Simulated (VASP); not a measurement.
AlRh: single point with LDA

Crystal: AlRh.

```
CELL_PARAMETERS angstrom
2.98227 0.00000 0.00000
0.00000 2.98227 0.00000
0.00000 0.00000 2.98227
ATOMIC_POSITIONS crystal
Al 0.02814 0.03480 0.98849
Rh 0.51358 0.40832 0.48647
```

```yaml
Program: VASP 6.6.1
Task: single point
Functional: LDA
Potentials_or_basis: VASP PAW LDA potentials, release 64 (Al, Rh_pv)
Cutoff: 500 eV
k_mesh: 7 × 7 × 7
Occupations: methfessel-paxton, width 0.1 eV
Spin: no spin polarisation
```

```
Pressure               : 3.6 GPa
Largest force          : 2.308 eV/Å
Band gap on the k mesh : zero (band 9 reaches 12.40 eV, above the bottom of band 10 at 11.12 eV)
```

Forces on the atoms (eV/Å):
```
Al  -0.392 -2.274 -0.055
Rh   0.392  2.274  0.055
```

Stress tensor (GPa, compression positive):
```
 5.71  2.59  0.06
 2.59 -0.63  0.36
 0.06  0.36  5.86
```

Levels at points of the mesh, in eV from the Fermi level:
```
           k point  band 5  band 6  band 7  band 8  band 9  band 10  band 11  band 12  band 13  band 14
(0.00, 0.00, 0.00)   -5.06   -4.89   -1.85   -1.61   -1.61     5.25     5.26     5.44     9.76    10.09
```

Wall time 49 s on 1 thread of Intel Xeon 6975P-C, on a shared host, peak memory 0.18 GiB.

Caveat: forces of over 1 eV/Å act on the atoms, so gaps and moduli don't describe the material at rest.
